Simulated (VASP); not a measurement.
Input of a VASP 6.6.1 run:

File INCAR:

```
  PREC = Accurate
  ENCUT = 500
  EDIFF = 1E-6
  ISMEAR = -1
  SIGMA = 0.1
  LREAL = False
  LASPH = True
  NELM = 200
  ALGO = Normal
  ISIF = 2
  LWAVE = False
  LCHARG = False
  MAGMOM = 0 0 0 0 0 0
  LORBIT = 11
  LSORBIT = True
  GGA_COMPAT = False
  LORBMOM = True
  GGA = PE
  NBANDS = 30
```

File KPOINTS:

```
Automatic mesh
0
Gamma
  6 6 6
```

File POSCAR:

```
InAs
1.0
    0.0000000000      3.0535620000      3.0535620000
    3.0535620000      0.0000000000      3.0535620000
    3.0535620000      3.0535620000      0.0000000000
In As
1 1
Direct
    0.7500000000      0.7500000000      0.7500000000
    0.0000000000      0.0000000000      0.0000000000
```

Potentials or basis: VASP PAW PBE potentials, release 64 (In_d, As).

Launch:

```sh
$ cat potpaw_PBE.64/In_d/POTCAR potpaw_PBE.64/As/POTCAR > POTCAR
$ mpirun -np 1 vasp_ncl > vasp.out
```

**Question.** Predict the net moment.

**Answer.** 0.00 μB per cell.

**Question.** Predict the pressure.

**Answer.** 2.2 GPa.

Moments on the atoms (μB; x, y, z):
```
In  0.00 0.00 0.00
As  0.00 0.00 0.00
```

Time and hardware: the PBE single point with spin-orbit coupling behind this (2 atoms in its input) took 98 s on one MPI rank of Intel Xeon 8481C. The host was shared with other jobs.
